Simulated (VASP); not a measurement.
Fe: single point with LDA

Crystal: Fe.

```
Fe
1.0
     1.66537   -1.69100    0.00000
     1.66537    1.69100    0.00000
     0.00000    0.00000    3.63397
Fe
2
Direct
  0.50000 0.50000 0.50000
  0.00000 0.00000 0.00000
```

```yaml
Program: VASP 6.6.1
Task: single point
Functional: LDA
Potentials_or_basis: VASP PAW LDA potentials, release 64 (Fe)
Cutoff: 600 eV
k_mesh: 13 × 13 × 9
Occupations: fermi-dirac, width 0.08 eV
Spin: collinear spin, antiferromagnetic start
Starting_moments: "[-3.0, 3.0] μB"
```

```
Pressure                                              : -12.3 GPa
Band gap on the k mesh                                : zero (filled and empty bands overlap)
Net moment                                            : 0.00 μB per cell
Site moments                                          : Fe -1.06, +1.06 μB
Valence electrons inside the program's atomic spheres : Fe 7.51
```

Stress tensor (GPa, compression positive):
```
 -6.75   0.00   0.00
  0.00  -8.87   0.00
  0.00   0.00 -21.24
```

Levels at points of the mesh, in eV from the Fermi level:
Spin up:
| k point | band 5 | band 6 | band 7 | band 8 | band 9 | band 10 | band 11 | band 12 |
| --- | --- | --- | --- | --- | --- | --- | --- | --- |
| (0.00, 0.00, 0.00) | -1.62 | -1.52 | -0.56 | -0.17 | 1.21 | 1.27 | 1.30 | 1.89 |
Spin down:
| k point | band 6 | band 7 | band 8 | band 9 | band 10 | band 11 |
| --- | --- | --- | --- | --- | --- | --- |
| (0.00, 0.00, 0.00) | -1.52 | -0.56 | -0.17 | 1.21 | 1.27 | 1.30 |

Wall time 4.4 min on 1 thread of Oxide Virtual Turin-like Processor (shared host), peak memory 0.23 GiB.

Caveat: the stress differs along the axes, from -21 to -7 GPa; the antiferromagnetic order is the one typed at the start, and another may lie lower.
